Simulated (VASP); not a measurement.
The system is CrO2.

```
CELL_PARAMETERS angstrom
4.42100 0.00000 0.00000
0.00000 4.42100 0.00000
0.00000 0.00000 2.91700
ATOMIC_POSITIONS crystal
Cr 0.00000 0.00000 0.00000
Cr 0.50000 0.50000 0.50000
O 0.30100 0.30100 0.00000
O 0.19900 0.80100 0.50000
O 0.69900 0.69900 0.00000
O 0.80100 0.19900 0.50000
```

Base run:

```yaml
Program: VASP 6.6.1
Functional: PBE
Potentials_or_basis: VASP PAW PBE potentials, release 64 (Cr_pv, O)
Cutoff: 520 eV
k_mesh: 6 × 6 × 9
Occupations: fermi-dirac, width 0.05 eV
Spin: no spin polarisation
Hubbard_terms: Cr d U = 3.5 eV
```

Its results: band gap on the k mesh zero (bands 24 and 25 overlap by 0.47 eV); pressure 0.9 GPa; largest force 0.668 eV/Å.

Problem. The run is repeated on the same cell with these changes: spin from no spin polarisation to collinear spin, ferromagnetic start; further incar settings from ALGO = Normal; EDIFF = 1e-06; NBANDS = 33 to ALGO = Normal; EDIFF = 1e-07; NBANDS = 37. What comes out?

Solution. Band gap on the k mesh zero (filled and empty bands overlap); pressure 10.8 GPa; net moment 4.00 μB per cell; site moments Cr +2.36; O -0.18 μB; largest force 0.042 eV/Å.

Caveats: the stress differs along the axes, from -8 to 6 GPa (at least some runs); U without spin polarisation on a metal has little footing (at least some runs); the cell stands under pressure (at least some runs); the run started ferromagnetic, and an antiferromagnetic order may lie lower in energy (at least some runs).

Of two timed runs behind this (PBE+U single point; inputs of 6 atoms), the shorter took 69 s of wall time and the longer 1.8 min, on one MPI rank of Intel Xeon 6975P-C (Granite Rapids). Launch command: `mpirun -np 1 vasp_std > vasp.out`. The hosts were shared, so the times are rough.
